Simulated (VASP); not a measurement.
Here is a VASP 6.6.1 calculation.

The input INCAR:

```
  PREC = Accurate
  ENCUT = 750
  EDIFF = 1E-6
  ISMEAR = -1
  SIGMA = 0.05
  LREAL = False
  LASPH = True
  NELM = 120
  ALGO = Normal
  ISIF = 2
  LWAVE = False
  LCHARG = True
  GGA = PS
  LELF = True
  LVHAR = True
  NBANDS = 8
  GGA_COMPAT = False
```

File KPOINTS:

```
Automatic mesh
0
Gamma
  9 9 9
```

The input POSCAR:

```
Li
1.0
   -1.7152215637      1.7152215637      1.7152215637
    1.7152215637     -1.7152215637      1.7152215637
    1.7152215637      1.7152215637     -1.7152215637
Li
1
Direct
    0.0000000000      0.0000000000      0.0000000000
```

Potentials or basis: VASP PAW PBE potentials, release 64 (Li_sv).

Launch:

```console
$ cat potpaw_PBE.64/Li_sv/POTCAR > POTCAR
$ mpirun -np 1 vasp_std > vasp.out
```

What does it give for the pressure?

-0.1 GPa.

What does it give for the band gap on the k mesh?

Zero (an odd number of electrons rules out a gap without spin polarisation).

Caveat: the PAW data sets were made with another functional, which shifts forces and pressure a little.

Timing: the PBEsol single point behind this needed 9.7 s of wall time on one MPI rank of Intel Xeon Platinum 8259CL (Skylake/Cascade Lake). The host was shared with other jobs, which can slow a run.
